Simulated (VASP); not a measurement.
A run of VASP 6.6.1:

INCAR

```
SYSTEM = Ba6ZrTi6Cl4O18
PREC = Accurate
ENCUT = 520
EDIFF = 1E-6
ISMEAR = 0
SIGMA = 0.02
LREAL = Auto
LASPH = .TRUE.
NELM = 120
ALGO = Normal
ISIF = 2
LWAVE = .FALSE.
LCHARG = .FALSE.
GGA = PS
NBANDS = 163
GGA_COMPAT = .FALSE.
NELMDL = -8
```

The input KPOINTS:

```
Automatic mesh
0
G
  2 2 1
  0 0 0
```

File POSCAR:

```
Ba6ZrTi6Cl4O18
1.0
    5.6539850000      0.0000000000      0.0000000000
    0.0000000000      6.9538970000      0.0000000000
    0.0000000000      0.0000000000     23.9631960000
Ba Ti O Zr Cl
6 6 18 1 4
Direct
    0.0000000000      0.0000000000      0.0417307024
   -0.0053608207      0.3342074235      0.1816081628
    0.4971191116      0.6642314374      0.1144834353
    0.4900186329      0.0064107938      0.2482622518
    0.4833857890      0.3278798924      0.4039960696
    0.9805029550      0.6590297498      0.3171140861
    0.4978428489      0.1455811037      0.1065069534
    0.0000000000      0.4872000549      0.0417307024
   -0.0056717519      0.8469243936      0.1849583420
    0.9773929361      0.1647763837      0.3264114269
    0.4905571911      0.4789968848      0.2477858546
    0.4688151808      0.8239820061      0.3766197547
    0.7546923099      0.0063397545      0.1382138676
    0.4999999116      0.0136999441      0.0428749153
    0.2424410394      0.0063063919      0.1384557803
    0.2457999093      0.3470333253      0.0752141743
    0.4945250120      0.3429113201      0.1776956630
    0.7541999139      0.3470333253      0.0752141743
    0.2387050903      0.6785327709      0.2048245151
    0.9993489548      0.6873337353      0.0840404594
    0.7534254159      0.6781899416      0.2040452784
    0.2430954451      0.0053841752      0.3447385733
   -0.0100274408      0.0031589481      0.2432443903
    0.7190250770      0.0185448533      0.3475550590
    0.7418452649      0.3434643913      0.2768224656
   -0.0207851630      0.3357385075      0.3782742920
    0.2472436697      0.3455888116      0.2778695296
    0.7364998315      0.7117867866      0.4145886467
    0.4962303579      0.6803569279      0.3111255277
    0.2424205229      0.6615530831      0.4063729646
    0.9927684633      0.6988331866      0.4697418491
    0.8064844530      0.8819264939      0.5409361089
    0.7692130418      0.4165280274      0.5139063671
    1.2632730720      0.4532517522      0.5192026973
    1.2822227155      0.9877970583      0.4733608155
```

Potentials or basis: VASP PAW PBE potentials, release 64 (Ba_sv, Ti_sv, O, Zr_sv, Cl).

The run is started by

```bash
$ cat potpaw_PBE.64/Ba_sv/POTCAR potpaw_PBE.64/Ti_sv/POTCAR potpaw_PBE.64/O/POTCAR potpaw_PBE.64/Zr_sv/POTCAR potpaw_PBE.64/Cl/POTCAR > POTCAR
$ mpirun -np 1 vasp_std > vasp.out
```

Hardware: 1 thread of Intel Xeon 8259CL, on a shared host.

Problem. How long does it take, and how much memory?

Solution. Run time: 83 min on 1 thread of Intel Xeon 8259CL, with other jobs on the host, peak memory 1.1 GiB. Counts: scf iterations 41, k points 4.
